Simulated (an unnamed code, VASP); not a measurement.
## One calculation of AlBSb2, two programs

```xyz
4
Lattice="4.0851 0.0000 0.0000 0.0000 4.0851 0.0000 0.0000 0.0000 5.9954" Properties=species:S:1:pos:R:3 pbc="T T T"
B     0.0000    0.0000    0.0000
Sb    0.0000    2.0425    1.2881
Sb    2.0425    0.0000    4.7073
Al    2.0425    2.0425    2.9977
```

Alike in both runs: task single point; functional r2SCAN; k mesh 6 × 6 × 4; occupations fermi-dirac, width 0.02 eV; no spin polarisation.

```csv
,VASP,unnamed code
version,VASP 6.6.1,unnamed code
potentials or method,"VASP PAW PBE potentials, release 64 (B, Sb, Al)","plane waves, PAW"
plane-wave cutoff (eV),520,500
valence electrons in the cell,16,36
```

```tsv
	VASP	unnamed code	unnamed code less VASP
pressure (GPa)	-3.5	-3.7	-0.19
rms of the force components (eV/Å)	0.029	0.025	-0.0035
```

VASP's potentials were made for PBE, not for r2SCAN. VASP's potentials hold 16 valence electrons a cell and the unnamed code's 36, so a difference there can come from the potentials and not from the codes.

Neither program's run includes spin-orbit coupling.

Cost of the runs:

- unnamed code: 7.7 s of wall time on 2 threads of an Arm Neoverse V1, started by `dft run input.yaml --threads 2 --pin off --max-ram 2764MiB --backend cpu --events-out ev --progress --plain --runs-dir out`.

Each run was timed once on a host shared with other jobs, which can slow it. A run may also have computed things that aren't shown. The unnamed code was a development build.
